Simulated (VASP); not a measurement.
# Ir (Fm-3m) in VASP: relaxation of volume and atoms at fixed shape with LDA

Aim: the relaxation of volume and atoms at fixed shape of Ir with LDA.

Program: VASP 6.6.1. These are calculated values, not measurements. Logs are shortened: lines on timing, memory, paths and dates and some standing lists are left out, and cuts for length are marked.

**1. The cell of the first run**

The structure is cubic, space group Fm-3m (No. 225). Conventional cell: a = 3.831 Å, b = 3.831 Å, c = 3.831 Å, α = 90.00°, β = 90.00°, γ = 90.00°. Ir (site symmetry m-3m) has 12 Ir at 2.71 Å within 3.6 Å.

**2. Relaxation of volume and atoms at fixed shape, LDA**

The input, INCAR:

```
ALGO = Normal ; EDIFF = 1E-7
EDIFFG = -0.03 ; ENCUT = 500
GGA_COMPAT = False ; IBRION = 2
ISIF = 8 ; ISMEAR = 1
LASPH = True ; LCHARG = False
LREAL = False ; LWAVE = False
NELM = 120 ; NELMIN = 4
NSW = 60 ; PREC = Accurate
SIGMA = 0.05
```

The input, KPOINTS:

```
k-points
0
Gamma
  9 9 9
```

The input, POSCAR:

```
Ir
1.0
    0.0000000000      1.9156000000      1.9156000000
    1.9156000000      0.0000000000      1.9156000000
    1.9156000000      1.9156000000      0.0000000000
Ir
1
Direct
    0.0000000000      0.0000000000      0.0000000000
```

Potentials or basis: VASP PAW LDA potentials, release 64 (Ir).

Run with:

```
> cat potpaw_LDA.64/Ir/POTCAR > POTCAR
> mpirun -np 1 vasp_std > vasp.out
```

OUTCAR:

```text
EDIFF = 1E-7
   EDIFFG = -0.03
   ENCUT = 500
   IBRION = 2
   ISIF = 8
   ISMEAR = 1
   LASPH = True
   LREAL = False
   NELM = 120
   NELMIN = 4
   NSW = 60
   PREC = Accurate

 ion  position               nearest neighbor table
   1  0.000  0.000  0.000-

  LATTYP: Found a face centered cubic cell.
 ALAT       =     3.8312000000

  Lattice vectors:

 A1 = (   0.0000000000,   1.9156000000,   1.9156000000)
 A2 = (   1.9156000000,   0.0000000000,   1.9156000000)
 A3 = (   1.9156000000,   1.9156000000,   0.0000000000)

Analysis of symmetry for initial positions (statically):
=====================================================================
 Subroutine PRICEL returns:
 Original cell was already a primitive cell.

 Routine SETGRP: Setting up the symmetry group for a
 face centered cubic supercell.

 Subroutine GETGRP returns: Found 48 space group operations
 (whereof 48 operations were pure point group operations)
 out of a pool of 48 trial point group operations.

The static configuration has the point symmetry O_h .

Analysis of symmetry for dynamics (positions and initial velocities):
=====================================================================
 Subroutine PRICEL returns:
 Original cell was already a primitive cell.

 Routine SETGRP: Setting up the symmetry group for a
 face centered cubic supercell.

 Subroutine GETGRP returns: Found 48 space group operations
 (whereof 48 operations were pure point group operations)
 out of a pool of 48 trial point group operations.

The dynamic configuration has the point symmetry O_h .

 Subroutine INISYM returns: Found 48 space group operations
 (whereof 48 operations are pure point group operations),
 and found     1 'primitive' translations

----------------------------------------------------------------------------------------

                                     Primitive cell

  volume of cell :      14.0587

  direct lattice vectors                    reciprocal lattice vectors
     0.000000000  1.915600000  1.915600000    -0.261014826  0.261014826  0.261014826
     1.915600000  0.000000000  1.915600000     0.261014826 -0.261014826  0.261014826
     1.915600000  1.915600000  0.000000000     0.261014826  0.261014826 -0.261014826

  length of vectors
     2.709067500  2.709067500  2.709067500     0.452090940  0.452090940  0.452090940

  position of ions in fractional coordinates (direct lattice)
     0.000000000  0.000000000  0.000000000

  ion indices of the primitive-cell ions
   primitive index   ion index
                 1           1

----------------------------------------------------------------------------------------

 KPOINTS: k-points

Automatic generation of k-mesh.
 Grid dimensions read from file:
 generate k-points for:    9    9    9

 Generating k-lattice:

  Cartesian coordinates                     Fractional coordinates (reciprocal lattice)
    -0.029001647  0.029001647  0.029001647     0.111111111  0.000000000  0.000000000
     0.029001647 -0.029001647  0.029001647     0.000000000  0.111111111  0.000000000
     0.029001647  0.029001647 -0.029001647     0.000000000  0.000000000  0.111111111

  Length of vectors
     0.050232327  0.050232327  0.050232327

  Shift w.r.t. Gamma in fractional coordinates (k-lattice)
     0.000000000  0.000000000  0.000000000

 Subroutine IBZKPT returns following result:
 ===========================================

 Found     35 irreducible k-points:

 Following reciprocal coordinates:
            Coordinates               Weight
  0.000000  0.000000  0.000000      1.000000
  0.111111  0.000000  0.000000      8.000000
  0.222222  0.000000  0.000000      8.000000
  0.333333  0.000000  0.000000      8.000000
  0.444444  0.000000  0.000000      8.000000
  0.111111  0.111111  0.000000      6.000000
[... 16 lines left out ...]
 -0.333333  0.333333  0.000000     12.000000
  0.444444  0.444444  0.000000      6.000000
 [... further k-points ...]
   k-points           NKPTS =     35   k-points in BZ     NKDIM =     35   number of bands    NBANDS=      8
   number of dos      NEDOS =    301   number of ions     NIONS =      1
   total plane-waves  NPLWV =   8000
   dimension x,y,z NGX =    20 NGY =   20 NGZ =   20
   dimension x,y,z NGXF=    40 NGYF=   40 NGZF=   40
   ions per type =               1
   NGX,Y,Z   is equivalent  to a cutoff of  12.27, 12.27, 12.27 a.u.
   NGXF,Y,Z  is equivalent  to a cutoff of  24.55, 24.55, 24.55 a.u.
 SYSTEM =  unknown system
   PREC   = accura    normal or accurate (medium, high low for compatibility)
   ISTART =      0    job   : 0-new  1-cont  2-samecut
   ICHARG =      2    charge: 1-file 2-atom 10-const
   ISPIN  =      1    spin polarized calculation?
   LNONCOLLINEAR =      F non collinear calculations
   LSORBIT =      F    spin-orbit coupling
   LASPH  =      T    aspherical Exc in radial PAW
   ENCUT  =  500.0 eV  36.75 Ry    6.06 a.u.   4.94  4.94  4.94*2*pi/ulx,y,z
   NELM   =    120;   NELMIN=  4; NELMDL= -5     # of ELM steps
   EDIFF  = 0.1E-06   stopping-criterion for ELM
   LREAL  =      F    real-space projection
   EDIFFG = -.3E-01   stopping-criterion for IOM
   NSW    =     60    number of steps for IOM
   IBRION =      2    ionic relax: 0-MD 1-quasi-New 2-CG
   NFREE  =      1    steps in history (QN), initial steepest desc. (CG)
   ISIF   =      8    stress and relaxation
   ISYM   =      2    0-nonsym 1-usesym 2-fastsym
   POTIM  = 0.5000    time-step for ionic-motion
   TEBEG  =    0.0;   TEEND  =   0.0 temperature during run
   PSTRESS=    0.0 pullay stress
   NELECT =       9.0000    total number of electrons
   NUPDOWN=      -1.0000    fix difference up-down
   EMIN   =  10.00;   EMAX   =-10.00  energy-range for DOS
   EFERMI =   0.00;   METHOD = LEGACY
   ISMEAR =     1;   SIGMA  =   0.05  broadening in eV -4-tet -1-fermi 0-gaus
   EFERMI_NEDOS =   21; number of points for ismear=-14 and -15
   IALGO  =     38    algorithm
   IMIX   =      4    mixing-type and parameters
     AMIX     =   0.40;   BMIX     =  1.00
     AMIX_MAG =   1.60;   BMIX_MAG =  1.00
  volume/ion in A,a.u.               =      14.06        94.87
  Fermi-wavevector in a.u.,A,eV,Ry     =   1.410937  2.666284 27.085691  1.990742
  Thomas-Fermi vector in A             =   2.532839
   LORBIT       =      0    0 simple, 1 ext, 2 COOP (PROOUT), +10 PAW based schemes
   GGA     = CA    functional components
   LHFCALC =     F    Hartree Fock is set to
   AEXX    =    0.0000 exact exchange contribution
   IVDW    =     0    specifies the selected vdW correction
   LEPSILON=     F    determine dielectric tensor
   LRPA    =     F    only Hartree local field effects (RPA)
 conjugate gradient relaxation of ions
 non-spin polarized calculation
 Methfessel and Paxton  Order N= 1 SIGMA  =   0.05
  energy-cutoff  :      500.00
  volume of cell :       14.06
 maximum number of plane-waves:       365
   NGX =  9   NGY =  9   NGZ =  9

--------------------------------------- Ionic step        1  -------------------------------------------

 number of electron       9.0000000 magnetization

 Free energy of the ion-electron system (eV)
  ---------------------------------------------------
  ext. energy  EPLUGINS =         0.00000000
  ---------------------------------------------------
  free energy    TOTEN  =       -10.34697323 eV

  energy without entropy =      -10.34662947  energy(sigma->0) =      -10.34685864

------------------------ aborting loop because EDIFF is reached ----------------------------------------

  FORCE on cell =-STRESS in cart. coord.  units (eV):
  Direction    XX          YY          ZZ          XY          YZ          ZX
  --------------------------------------------------------------------------------------
  -------------------------------------------------------------------------------------
  Total       -0.3818887     -0.3818887     -0.3818887      0.0000000     -0.0000000     -0.0000000
  in kB      -43.5214076    -43.5214076    -43.5214076      0.0000000     -0.0000000     -0.0000000
  external PRESSURE =     -43.5214076 kB  Pullay stress =       0.0000000 kB
[... 55 lines left out ...]
  energy  without entropy=      -10.3116571141  energy(sigma->0) =      -10.31187886

--------------------------------------- Ionic step        3  -------------------------------------------

 number of electron       9.0000001 magnetization

 Free energy of the ion-electron system (eV)
  ---------------------------------------------------
  ext. energy  EPLUGINS =         0.00000000
  ---------------------------------------------------
  free energy    TOTEN  =       -10.34907922 eV

  energy without entropy =      -10.34873742  energy(sigma->0) =      -10.34896529

 E-fermi :  10.5630     XC(G=0): -14.2393

 val. band max:       10.3707329955   @ k =   0.3333   0.0000   0.0000
 cond. band min:      10.5710911067   @ k =  -0.4444   0.4444   0.1111
 fundamental gap:      0.2003581112
 Fermi energy:        10.5629735015

 k-point     1 :       0.0000    0.0000    0.0000
  band No.  band energies     occupation
      1      -0.6762      2.00000
      2       6.5927      2.00000
      3       6.5927      2.00000
      4       6.5927      2.00000
      5       9.3802      2.00000
      6       9.3802      2.00000
      7      24.9317      0.00000
      8      30.5583      0.00000
[... 243 lines left out ...]
 k-point    24 :       0.4444    0.4444    0.0000
  band No.  band energies     occupation
      1       2.5704      2.00000
      2       3.1418      2.00000
      3      11.4390     -0.00000
      4      11.5828      0.00000
      5      11.8161      0.00000
      6      11.8161      0.00000
      7      22.3788      0.00000
      8      22.8882      0.00000

 [... further k-points ...]

------------------------ aborting loop because EDIFF is reached ----------------------------------------

  FORCE on cell =-STRESS in cart. coord.  units (eV):
  Direction    XX          YY          ZZ          XY          YZ          ZX
  --------------------------------------------------------------------------------------
  -------------------------------------------------------------------------------------
  Total       -0.0077334     -0.0077334     -0.0077334      0.0000000      0.0000000      0.0000000
  in kB       -0.8908677     -0.8908677     -0.8908677      0.0000000      0.0000000      0.0000000
  external PRESSURE =      -0.8908677 kB  Pullay stress =       0.0000000 kB
[... 16 lines left out ...]
  FREE ENERGIE OF THE ION-ELECTRON SYSTEM (eV)
  ---------------------------------------------------
  free  energy   TOTEN  =       -10.3490792224 eV

  energy  without entropy=      -10.3487374168  energy(sigma->0) =      -10.34896529

 reached required accuracy - stopping structural energy minimisation
```

Wall time 15 s (1 thread of Intel Xeon 8481C, shared host); peak memory 0.12 GiB.

What came out:

```
Free energy                           : -10.3491 eV
Relaxed volume                        : 13.91 Å³/atom
Relaxed cell                          : a = 2.699 Å, b = 2.699 Å, c = 2.699 Å, α = 60.00°, β = 60.00°, γ = 60.00°
Space group after relaxing (to 0.1 Å) : Fm-3m (No. 225)
Energy gained by relaxing             : 2.1 meV/atom
Ionic steps                           : 3
Pressure after relaxing               : -0.1 GPa
Band gap on the k mesh                : zero (an odd number of electrons rules out a gap without spin polarisation)
```

The path:
| step | energy change (eV) | largest force (eV/Å) | pressure (GPa) | volume (Å³) |
| --- | --- | --- | --- | --- |
| 1 | 0.0000 | 0.0000 | -4.35 | 14.06 |
| 2 | 0.0350 | 0.0000 | 20.41 | 13.30 |
| 3 | -0.0021 | 0.0000 | -0.09 | 13.91 |

Final structure:
```
Ir
1.0
     0.00000    1.90874    1.90874
     1.90874    0.00000    1.90874
     1.90874    1.90874    0.00000
Ir
1
Cartesian
  0.0000 0.0000 0.0000
```

Caveat: spin-orbit coupling is left out, which moves the levels of the heavy elements. Zero-point motion and thermal expansion aren't in these numbers.

The gap in the log of VASP goes by the Fermi energy; the results here count the filled bands.